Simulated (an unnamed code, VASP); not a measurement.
## One calculation of Ta2SiO3, two programs

```
Ta Si O
1.0
     6.59020    0.00000    0.00000
    -3.29510    5.70728    0.00000
     0.00000    0.00000    2.81473
Ta Si O
2 1 3
Direct
  0.33333 0.66667 0.50000
  0.66667 0.33333 0.50000
  0.00000 0.00000 0.00000
  0.50000 0.00000 0.50000
  0.00000 0.50000 0.50000
  0.50000 0.50000 0.50000
```

Alike in both runs: task single point; functional PBE; k mesh 3 × 3 × 6; occupations gaussian, width 0.1 eV; collinear spin.

```csv
,VASP,unnamed code
version,VASP 6.6.1,unnamed code
potentials or method,"VASP PAW PBE potentials, release 64 (Ta_sv_GW, Si, O)","scalar-relativistic, plane waves, PAW"
plane-wave cutoff (eV),700,420
valence electrons in the cell,48,48
```

|  | VASP | unnamed code | unnamed code less VASP |
| --- | --- | --- | --- |
| gap on the k mesh at the Fermi level (eV) | none | none | - |
| pressure (GPa) | 0.7 | 0.7 | -0.04 |
| traceless stress, the component that is largest in VASP (GPa) | 0.51 | 0.85 | +0.338 |
| net moment per atom (μB) | 0.15 | 0.15 | 0.000 |
| size of the moment on the site where the two differ most (μB) | 0.27 | 0.43 | +0.159 |

Site moments also hang on the region over which each program counts them. A gap of «none» marks a metal or a gap that the smearing closes.

The k mesh is coarse, so the values compare programs but aren't converged. Spin-orbit coupling is off throughout.

Time and hardware:

- unnamed code: 6.8 s of wall time on 1 thread of an AMD EPYC 7R43 (Zen 3), started by `dft run input.yaml --threads 1 --pin off --max-ram 2560MiB --backend cpu --events-out ev --progress --plain --runs-dir out`.

Each time is that of a single run on a host shared with other jobs, which can slow it. A time includes anything else that the run computed. The unnamed code was a development build.
